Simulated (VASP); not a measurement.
A run of VASP 6.6.1 is set up as follows.

File INCAR:

```
  PREC = Accurate
  ENCUT = 750
  EDIFF = 1E-6
  ISMEAR = 0
  SIGMA = 0.15
  LREAL = F
  LASPH = T
  NELM = 120
  ALGO = Normal
  ISIF = 2
  LWAVE = F
  LCHARG = F
  GGA = PE
  NBANDS = 18
  GGA_COMPAT = F
```

The input KPOINTS:

```
Automatic mesh
0
Gamma
  5 5 4
```

POSCAR

```
LiGeN
1.0
    3.8526269328      0.0000000000      0.0000000000
   -1.9263134664      3.3364727951      0.0000000000
    0.0000000000      0.0000000000      2.9721404071
Li Ge N
1 1 1
Direct
    0.3333333333      0.6666666667      0.5000000000
    0.6666666667      0.3333333333      0.5000000000
    0.0000000000      0.0000000000      0.0000000000
```

Potentials or basis: VASP PAW PBE potentials, release 64 (Li_sv, Ge_d, N).

Run with:

```bash
$ cat potpaw_PBE.64/Li_sv/POTCAR potpaw_PBE.64/Ge_d/POTCAR potpaw_PBE.64/N/POTCAR > POTCAR
$ mpirun -np 1 vasp_std > vasp.out
```

(1) Predict the pressure.

(2) Predict the band gap on the k mesh.

Answers

(1) 0.3 GPa.

(2) zero (bands 11 and 12 overlap by 0.08 eV).

Caveat: the k points lie up to 0.53 Å⁻¹ apart.

Run time: the PBE single point behind this (3 atoms in its input) took 18 s of wall time on one MPI rank of Intel Xeon (Emerald Rapids). The host was shared with other jobs, which can slow a run.
